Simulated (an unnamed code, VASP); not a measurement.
## Sn in VASP and in the unnamed code

Contents of INCAR:

```
PREC = Accurate
ENCUT = 520
EDIFF = 1E-6
ISMEAR = 0
SIGMA = 0.1
LREAL = False
LASPH = True
NELM = 60
ALGO = Fast
ISIF = 2
LWAVE = False
LCHARG = False
GGA = PE
NBANDS = 36
```

KPOINTS

```
Automatic mesh
0
Gamma
  10 10 6
```

File POSCAR:

```
Sn
1.0
    3.3291056425      3.3291056425      0.0000000000
   -3.3291056425      3.3291056425      0.0000000000
    0.0000000000      0.0000000000      6.6582112849
Sn
4
Direct
    0.0000000000      0.0000000000      0.5000000000
    0.0000000000      0.5000000000      0.2500000000
    0.5000000000      0.5000000000      0.0000000000
    0.5000000000      0.0000000000      0.7500000000
```

Input for the unnamed code:

```yaml
crystal:
  lattice:
    - [3.3291056425, 3.3291056425, 0.0]
    - [-3.3291056425, 3.3291056425, 0.0]
    - [0.0, 0.0, 6.6582112849]
  atoms:
    - { symbol: Sn, position: [0.0, 0.0, 0.5] }
    - { symbol: Sn, position: [0.0, 0.5, 0.25] }
    - { symbol: Sn, position: [0.5, 0.5, 0.0] }
    - { symbol: Sn, position: [0.5, 0.0, 0.75] }
basis:
  ecutwfc: 420
kpoints:
  mp_grid: { grid: [10, 10, 6] }
hamiltonian:
  xc: pbe
scf:
  occupations: { method: gaussian, width: 0.1 }
output:
  forces: true
  stress: true
  eigenvalues: true
```

Alike in both runs: task single point; functional PBE; k mesh 10 × 10 × 6; occupations gaussian, width 0.1 eV; no spin polarisation.

|  | VASP | unnamed code |
| --- | --- | --- |
| version | VASP 6.6.1 | unnamed code |
| potentials or method | VASP PAW PBE potentials, release 64 (Sn_d) | scalar-relativistic, plane waves, PAW |
| plane-wave cutoff (eV) | 520 | 420 |
| valence electrons in the cell | 56 | 56 |

```tsv
	VASP	unnamed code	unnamed code less VASP
gap on the k mesh at the Fermi level (eV)	none	none	-
pressure (GPa)	-0.1	-0.1	+0.03
```

A gap of «none» marks a metal or a gap that the smearing closes.
